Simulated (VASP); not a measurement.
# Zr3Cu (Pm-3m) in VASP: relaxation of volume and atoms at fixed shape with LDA

Aim: the relaxation of volume and atoms at fixed shape of Zr3Cu with LDA.

All numbers are computed with VASP 6.6.1; they aren't measurements. Logs are shortened: lines on timing, memory, paths and dates and some standing lists are left out, and cuts for length are marked.

## 1. The cell of the first run

The structure is cubic, space group Pm-3m (No. 221). The conventional cell has a = 4.312 Å, b = 4.312 Å, c = 4.312 Å, α = 90.00°, β = 90.00°, γ = 90.00°. Within 4.0 Å of Zr (site symmetry 4/mmm) lie 8 Zr at 3.05 Å and 4 Cu at 3.05 Å. Cu (site symmetry m-3m) has 12 Zr at 3.05 Å within 4.0 Å.

## 2. Relaxation of volume and atoms at fixed shape, LDA

INCAR reads:

```
PREC = Accurate ; ENCUT = 600
EDIFF = 1E-7 ; ISMEAR = -1
SIGMA = 0.1 ; LREAL = False
LASPH = True ; NELM = 100
ALGO = Normal ; ISIF = 8
LWAVE = False ; LCHARG = False
GGA = CA ; IBRION = 2
NSW = 80 ; EDIFFG = -0.03
```

KPOINTS reads:

```
regular mesh
0
Gamma
  10 10 10
```

POSCAR reads:

```
Zr3Cu
1.0
    4.3115170000      0.0000000000      0.0000000000
    0.0000000000      4.3115170000      0.0000000000
    0.0000000000      0.0000000000      4.3115170000
Zr Cu
3 1
Direct
    0.5000000000      0.5000000000      0.0000000000
    0.0000000000      0.5000000000      0.5000000000
    0.5000000000      0.0000000000      0.5000000000
    0.0000000000      0.0000000000      0.0000000000
```

Potentials or basis: VASP PAW LDA potentials, release 64 (Zr_sv, Cu).

Started as:

```console
$ cat potpaw_LDA.64/Zr_sv/POTCAR potpaw_LDA.64/Cu/POTCAR > POTCAR
$ mpirun -np 1 vasp_std > vasp.out
```

OUTCAR:

```text
PREC = Accurate
   ENCUT = 600
   EDIFF = 1E-7
   ISMEAR = -1
   LREAL = False
   LASPH = True
   NELM = 100
   ISIF = 8
   GGA = CA
   IBRION = 2
   NSW = 80
   EDIFFG = -0.03

 ion  position               nearest neighbor table
   1  0.500  0.500  0.000-   2 3.05   3 3.05   4 3.05   2 3.05   3 3.05   3 3.05   4 3.05   3 3.05
                             2 3.05   4 3.05   2 3.05   4 3.05
   2  0.000  0.500  0.500-   1 3.05   3 3.05   4 3.05   1 3.05   4 3.05   3 3.05   4 3.05   4 3.05
                             1 3.05   3 3.05   1 3.05   3 3.05
   3  0.500  0.000  0.500-   1 3.05   2 3.05   4 3.05   1 3.05   4 3.05   1 3.05   2 3.05   1 3.05
                             2 3.05   4 3.05   4 3.05   2 3.05
   4  0.000  0.000  0.000-   1 3.05   2 3.05   3 3.05   2 3.05   3 3.05   1 3.05   2 3.05   2 3.05
                             1 3.05   3 3.05   3 3.05   1 3.05

  LATTYP: Found a simple cubic cell.
 ALAT       =     4.3115170000

  Lattice vectors:

 A1 = (   4.3115170000,   0.0000000000,   0.0000000000)
 A2 = (   0.0000000000,   4.3115170000,   0.0000000000)
 A3 = (   0.0000000000,   0.0000000000,   4.3115170000)

Analysis of symmetry for initial positions (statically):
=====================================================================
 Subroutine PRICEL returns:
 Original cell was already a primitive cell.

 Routine SETGRP: Setting up the symmetry group for a
 simple cubic supercell.

 Subroutine GETGRP returns: Found 48 space group operations
 (whereof 48 operations were pure point group operations)
 out of a pool of 48 trial point group operations.

The static configuration has the point symmetry O_h .

Analysis of symmetry for dynamics (positions and initial velocities):
=====================================================================
 Subroutine PRICEL returns:
 Original cell was already a primitive cell.

 Routine SETGRP: Setting up the symmetry group for a
 simple cubic supercell.

 Subroutine GETGRP returns: Found 48 space group operations
 (whereof 48 operations were pure point group operations)
 out of a pool of 48 trial point group operations.

The dynamic configuration has the point symmetry O_h .

 Subroutine INISYM returns: Found 48 space group operations
 (whereof 48 operations are pure point group operations),
 and found     1 'primitive' translations

----------------------------------------------------------------------------------------

                                     Primitive cell

  volume of cell :      80.1476

  direct lattice vectors                    reciprocal lattice vectors
     4.311517000  0.000000000  0.000000000     0.231936926  0.000000000  0.000000000
     0.000000000  4.311517000  0.000000000     0.000000000  0.231936926  0.000000000
     0.000000000  0.000000000  4.311517000     0.000000000  0.000000000  0.231936926

  length of vectors
     4.311517000  4.311517000  4.311517000     0.231936926  0.231936926  0.231936926

  position of ions in fractional coordinates (direct lattice)
     0.500000000  0.500000000  0.000000000
     0.000000000  0.500000000  0.500000000
     0.500000000  0.000000000  0.500000000
     0.000000000  0.000000000  0.000000000

  ion indices of the primitive-cell ions
   primitive index   ion index
                 1           1
                 2           2
                 3           3
                 4           4

----------------------------------------------------------------------------------------

 KPOINTS: regular mesh

Automatic generation of k-mesh.
 Grid dimensions read from file:
 generate k-points for:   10   10   10

 Generating k-lattice:

  Cartesian coordinates                     Fractional coordinates (reciprocal lattice)
     0.023193693  0.000000000  0.000000000     0.100000000  0.000000000  0.000000000
     0.000000000  0.023193693  0.000000000     0.000000000  0.100000000  0.000000000
     0.000000000  0.000000000  0.023193693     0.000000000  0.000000000  0.100000000

  Length of vectors
     0.023193693  0.023193693  0.023193693

  Shift w.r.t. Gamma in fractional coordinates (k-lattice)
     0.000000000  0.000000000  0.000000000

 Subroutine IBZKPT returns following result:
 ===========================================

 Found     56 irreducible k-points:

 Following reciprocal coordinates:
            Coordinates               Weight
  0.000000  0.000000  0.000000      1.000000
  0.100000  0.000000  0.000000      6.000000
  0.200000  0.000000  0.000000      6.000000
  0.300000  0.000000  0.000000      6.000000
  0.400000  0.000000  0.000000      6.000000
  0.500000  0.000000  0.000000      3.000000
[... 16 lines left out ...]
  0.200000  0.100000  0.100000     24.000000
  0.300000  0.100000  0.100000     24.000000
 [... further k-points ...]
   k-points           NKPTS =     56   k-points in BZ     NKDIM =     56   number of bands    NBANDS=     28
   number of dos      NEDOS =    301   number of ions     NIONS =      4
   total plane-waves  NPLWV =  46656
   dimension x,y,z NGX =    36 NGY =   36 NGZ =   36
   dimension x,y,z NGXF=    72 NGYF=   72 NGZF=   72
   ions per type =               3   1
   NGX,Y,Z   is equivalent  to a cutoff of  13.88, 13.88, 13.88 a.u.
   NGXF,Y,Z  is equivalent  to a cutoff of  27.76, 27.76, 27.76 a.u.
 SYSTEM =  unknown system
   PREC   = accura    normal or accurate (medium, high low for compatibility)
   ISTART =      0    job   : 0-new  1-cont  2-samecut
   ICHARG =      2    charge: 1-file 2-atom 10-const
   ISPIN  =      1    spin polarized calculation?
   LNONCOLLINEAR =      F non collinear calculations
   LSORBIT =      F    spin-orbit coupling
   LASPH  =      T    aspherical Exc in radial PAW
   ENCUT  =  600.0 eV  44.10 Ry    6.64 a.u.   8.61  8.61  8.61*2*pi/ulx,y,z
   NELM   =    100;   NELMIN=  2; NELMDL= -5     # of ELM steps
   EDIFF  = 0.1E-06   stopping-criterion for ELM
   LREAL  =      F    real-space projection
   EDIFFG = -.3E-01   stopping-criterion for IOM
   NSW    =     80    number of steps for IOM
   IBRION =      2    ionic relax: 0-MD 1-quasi-New 2-CG
   NFREE  =      1    steps in history (QN), initial steepest desc. (CG)
   ISIF   =      8    stress and relaxation
   ISYM   =      2    0-nonsym 1-usesym 2-fastsym
   POTIM  = 0.5000    time-step for ionic-motion
   TEBEG  =    0.0;   TEEND  =   0.0 temperature during run
   PSTRESS=    0.0 pullay stress
   NELECT =      47.0000    total number of electrons
   NUPDOWN=      -1.0000    fix difference up-down
   EMIN   =  10.00;   EMAX   =-10.00  energy-range for DOS
   EFERMI =   0.00;   METHOD = LEGACY
   ISMEAR =    -1;   SIGMA  =   0.10  broadening in eV -4-tet -1-fermi 0-gaus
   EFERMI_NEDOS =   21; number of points for ismear=-14 and -15
   IALGO  =     38    algorithm
   IMIX   =      4    mixing-type and parameters
     AMIX     =   0.40;   BMIX     =  1.00
     AMIX_MAG =   1.60;   BMIX_MAG =  1.00
  volume/ion in A,a.u.               =      20.04       135.22
  Fermi-wavevector in a.u.,A,eV,Ry     =   1.370284  2.589462 25.547374  1.877679
  Thomas-Fermi vector in A             =   2.496084
   LORBIT       =      0    0 simple, 1 ext, 2 COOP (PROOUT), +10 PAW based schemes
   GGA     = CA    functional components
   LHFCALC =     F    Hartree Fock is set to
   AEXX    =    0.0000 exact exchange contribution
   IVDW    =     0    specifies the selected vdW correction
   LEPSILON=     F    determine dielectric tensor
   LRPA    =     F    only Hartree local field effects (RPA)
 conjugate gradient relaxation of ions
 non-spin polarized calculation
  energy-cutoff  :      600.00
  volume of cell :       80.15
 maximum number of plane-waves:      2721
 NGX is ok and might be reduce to    36

--------------------------------------- Ionic step        1  -------------------------------------------

 number of electron      46.9999991 magnetization

 Free energy of the ion-electron system (eV)
  ---------------------------------------------------
  ext. energy  EPLUGINS =         0.00000000
  ---------------------------------------------------
  free energy    TOTEN  =       -32.48012188 eV

  energy without entropy =      -32.31845306  energy(sigma->0) =      -32.39928747

------------------------ aborting loop because EDIFF is reached ----------------------------------------

  FORCE on cell =-STRESS in cart. coord.  units (eV):
  Direction    XX          YY          ZZ          XY          YZ          ZX
  --------------------------------------------------------------------------------------
  -------------------------------------------------------------------------------------
  Total       -3.5409377     -3.5409377     -3.5409377      0.0000000      0.0000000      0.0000000
  in kB      -70.7845635    -70.7845635    -70.7845635      0.0000000      0.0000000      0.0000000
  external PRESSURE =     -70.7845635 kB  Pullay stress =       0.0000000 kB
[... 23 lines left out ...]
  energy  without entropy=      -32.3184530573  energy(sigma->0) =      -32.39928747

--------------------------------------- Ionic step        2  -------------------------------------------

 number of electron      47.0000009 magnetization

 E-fermi :  10.0311     XC(G=0): -12.2831

 val. band max:       10.0298152857   @ k =   0.4000   0.3000   0.2000
 cond. band min:      10.0341851983   @ k =   0.5000   0.3000   0.1000
 fundamental gap:      0.0043699126
 Fermi energy:        10.0310593481

 k-point     1 :       0.0000    0.0000    0.0000
  band No.  band energies     occupation
      1     -38.0415      2.00000
      2     -37.6153      2.00000
      3     -37.6153      2.00000
      4     -16.8425      2.00000
      5     -16.8425      2.00000
      6     -16.8425      2.00000
[... 770 lines left out ...]
  energy  without entropy=      -32.3765285340  energy(sigma->0) =      -32.44603292

--------------------------------------- Ionic step        3  -------------------------------------------

 number of electron      47.0000007 magnetization

 Free energy of the ion-electron system (eV)
  ---------------------------------------------------
  ext. energy  EPLUGINS =         0.00000000
  ---------------------------------------------------
  free energy    TOTEN  =       -32.61083214 eV

  energy without entropy =      -32.46176709  energy(sigma->0) =      -32.53629961

 E-fermi :   9.3089     XC(G=0): -11.9871

 val. band max:        9.3066400257   @ k =   0.4000   0.3000   0.2000
 cond. band min:       9.3089925299   @ k =   0.3000   0.3000   0.2000
 fundamental gap:      0.0023525042
 Fermi energy:         9.3088561510

 k-point     1 :       0.0000    0.0000    0.0000
  band No.  band energies     occupation
      1     -38.8384      2.00000
      2     -38.4983      2.00000
      3     -38.4983      2.00000
      4     -17.5393      2.00000
      5     -17.5393      2.00000
      6     -17.5393      2.00000
[... 766 lines left out ...]
  FREE ENERGIE OF THE ION-ELECTRON SYSTEM (eV)
  ---------------------------------------------------
  free  energy   TOTEN  =       -32.6108321430 eV

  energy  without entropy=      -32.4617670862  energy(sigma->0) =      -32.53629961

 reached required accuracy - stopping structural energy minimisation
```

Wall time 10 min (1 thread of AMD EPYC 7R32 (Zen 2), shared host); peak memory 0.25 GiB.

What came out:

```
Free energy                           : -32.6108 eV
Relaxed volume                        : 18.65 Å³/atom
Relaxed cell                          : a = 4.210 Å, b = 4.210 Å, c = 4.210 Å, α = 90.00°, β = 90.00°, γ = 90.00°
Space group after relaxing (to 0.1 Å) : Pm-3m (No. 221)
Energy gained by relaxing             : 32.7 meV/atom
Ionic steps                           : 3
Pressure after relaxing               : 0.0 GPa
Band gap on the k mesh                : zero (an odd number of electrons rules out a gap without spin polarisation)
```

Step by step:
| step | energy change (eV) | largest force (eV/Å) | pressure (GPa) | volume (Å³) |
| --- | --- | --- | --- | --- |
| 1 | 0.0000 | 0.0000 | -7.08 | 80.15 |
| 2 | -0.0354 | 0.0000 | 7.52 | 70.31 |
| 3 | -0.1307 | 0.0000 | -0.05 | 74.62 |

Final structure:
```cif
data_structure
_symmetry_space_group_name_H-M 'P 1'
_symmetry_Int_Tables_number 1
_cell_length_a 4.2100
_cell_length_b 4.2100
_cell_length_c 4.2100
_cell_angle_alpha 90.000
_cell_angle_beta 90.000
_cell_angle_gamma 90.000
_cell_volume 74.62
loop_
_atom_site_label
_atom_site_type_symbol
_atom_site_fract_x
_atom_site_fract_y
_atom_site_fract_z
_atom_site_occupancy
Zr1 Zr 0.50000 0.50000 0.00000 1
Zr2 Zr 0.00000 0.50000 0.50000 1
Zr3 Zr 0.50000 0.00000 0.50000 1
Cu1 Cu 0.00000 0.00000 0.00000 1
```
